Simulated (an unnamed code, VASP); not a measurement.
## One calculation of Te2Mo, two programs

POSCAR

```
Te2Mo
1.0
   -3.5635452172      0.0000000000      0.0000000000
   -1.7817726086     -3.0861206856      0.0000000000
    0.0000000000      0.0000000000     20.7262210532
Te Mo
4 2
Direct
    0.3333333333      0.3333333333      0.4465451577
    0.6666666667      0.6666666667      0.0912893440
    0.3333333333      0.3333333333      0.6192222836
    0.6666666667      0.6666666667      0.2639664698
    0.3333333333      0.3333333333      0.1776279069
    0.6666666667      0.6666666667      0.5328837207
```

INCAR.step1

```
SYSTEM = Te2Mo
PREC = Accurate
ENCUT = 520
ISMEAR = 0
SIGMA = 0.05
LREAL = .FALSE.
LASPH = .TRUE.
NELM = 80
NBANDS = 35
GGA = PE
ALGO = Normal
EDIFF = 1E-4
LWAVE = .TRUE.
LCHARG = .FALSE.
```

Contents of INCAR.step2:

```
SYSTEM = Te2Mo
PREC = Accurate
ENCUT = 520
EDIFF = 1E-7
ISMEAR = 0
SIGMA = 0.05
LREAL = .FALSE.
LASPH = .TRUE.
NELM = 80
ALGO = Normal
ISIF = 2
LWAVE = .FALSE.
LCHARG = .FALSE.
METAGGA = R2SCAN
LMIXTAU = .TRUE.
NBANDS = 35
ISTART = 1
```

Contents of KPOINTS:

```
Automatic mesh
0
G
  9 9 2
  0 0 0
```

Input for the unnamed code:

```yaml
crystal:
  lattice:
    - [-3.5635452172, 0.0, 0.0]
    - [-1.7817726086, -3.0861206856, 0.0]
    - [0.0, 0.0, 20.7262210532]
  atoms:
    - { symbol: Te, position: [0.3333333333, 0.3333333333, 0.4465451577] }
    - { symbol: Te, position: [0.6666666667, 0.6666666667, 0.091289344] }
    - { symbol: Te, position: [0.3333333333, 0.3333333333, 0.6192222836] }
    - { symbol: Te, position: [0.6666666667, 0.6666666667, 0.2639664698] }
    - { symbol: Mo, position: [0.3333333333, 0.3333333333, 0.1776279069] }
    - { symbol: Mo, position: [0.6666666667, 0.6666666667, 0.5328837207] }
basis:
  ecutwfc: 500
kpoints:
  mp_grid: { grid: [9, 9, 2] }
hamiltonian:
  xc: r2scan
scf:
  occupations: { method: gaussian, width: 0.05 }
output:
  forces: true
  stress: true
  eigenvalues: true
```

Alike in both runs: task single point; functional r2SCAN; k mesh 9 × 9 × 2; occupations gaussian, width 0.05 eV; no spin polarisation.

|  | VASP | unnamed code |
| --- | --- | --- |
| version | VASP 6.6.1 | unnamed code |
| potentials or method | VASP PAW PBE potentials, release 64 (Te, Mo_sv) | scalar-relativistic, plane waves, PAW |
| plane-wave cutoff (eV) | 520 | 500 |
| valence electrons in the cell | 52 | 92 |

|  | VASP | unnamed code | unnamed code less VASP |
| --- | --- | --- | --- |
| gap on the k mesh at the Fermi level (eV) | 1.09 | 1.09 | -0.002 |
| least direct gap on the mesh (eV) | 1.09 | 1.09 | -0.002 |
| rms of the force components (eV/Å) | 0.013 | 0.010 | -0.0029 |

VASP's potentials were made for PBE, not for r2SCAN. Atom by atom the forces differ by 0.012 eV/Å (rms over components). VASP's potentials hold 52 valence electrons a cell and the unnamed code's 92, so a difference there can come from the potentials and not from the codes.

Neither program's run includes spin-orbit coupling.

Time and hardware:

- unnamed code: 39 s of wall time on 2 threads of an Intel Xeon at 2.5 GHz (Skylake/Cascade Lake), started by `dft run input.yaml --threads 2 --pin off --max-ram 5120MiB --backend cpu --events-out ev --progress --plain --runs-dir out`.

Each run was timed once on a host shared with other jobs, which can slow it. A run may also have computed things that aren't shown. The unnamed code was a development build. These times show the scale of the cost.
